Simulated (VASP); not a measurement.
Wanted: the native input for a VASP 6.6.1 run.

- Task: relaxation of cell and atoms
- Functional: PBE
- Potentials or basis: VASP PAW PBE potentials, release 64 (Ge_d, Cl)
- Cutoff: 500 eV
- k mesh: 3 × 3 × 3
- Occupations: gaussian, width 0.2 eV
- Spin: no spin polarisation
- Dipole correction: no
- Further INCAR settings: ALGO = Normal; EDIFF = 1e-07; IBRION = 2; EDIFFG = -0.08; NSW = 36; ISIF = 3

The structure of Ge3Cl2 lies in POSCAR:

```
Ge3Cl2
1.0
    4.8731791800      0.0000000000      0.0000000000
    0.0000000000      4.8731791800      0.0000000000
    0.0000000000      0.0000000000      4.8731791800
Ge Cl
3 2
Direct
    0.5000000000      0.0000000000      0.0000000000
    0.0000000000      0.5000000000      0.0000000000
    0.0000000000      0.0000000000      0.5000000000
    0.5000000000      0.5000000000      0.5000000000
    0.0000000000      0.0000000000      0.0000000000
```

The cell was generated, and may not be a known phase.

These files were run (other wordings do the same):

INCAR

```
PREC = Accurate
ENCUT = 500
EDIFF = 1E-7
ISMEAR = 0
SIGMA = 0.2
LREAL = False
LASPH = True
NELM = 120
ALGO = Normal
ISIF = 3
LWAVE = False
LCHARG = False
GGA = PE
IBRION = 2
NSW = 36
EDIFFG = -0.08
GGA_COMPAT = False
NELMIN = 4
```

KPOINTS

```
regular mesh
0
Gamma
  3 3 3
```

Potentials or basis: VASP PAW PBE potentials, release 64 (Ge_d, Cl).

Launch:

```sh
$ cat potpaw_PBE.64/Ge_d/POTCAR potpaw_PBE.64/Cl/POTCAR > POTCAR
$ mpirun -np 1 vasp_std > vasp.out
```

Results of the run:

```yaml
Relaxed_volume: 26.33 Å³/atom
Relaxed_cell: a = 5.087 Å, b = 5.087 Å, c = 5.087 Å, α = 90.00°, β = 90.00°, γ = 90.00°
Space_group_after_relaxing_to_0.1_Å: Pm-3m (No. 221)
Energy_gained_by_relaxing: 46.9 meV/atom
Ionic_steps: 3
Pressure_after_relaxing: 0.0 GPa
Band_gap_on_the_k_mesh: zero (bands 28 and 29 overlap by 1.53 eV)
```

Caveat: the k points lie up to 0.41 Å⁻¹ apart in the final cell, too coarse for converged energies and pressures of a metal.

It took 84 s on 1 thread of Intel Xeon 8481C, with other jobs on the host, peak memory 0.21 GiB.
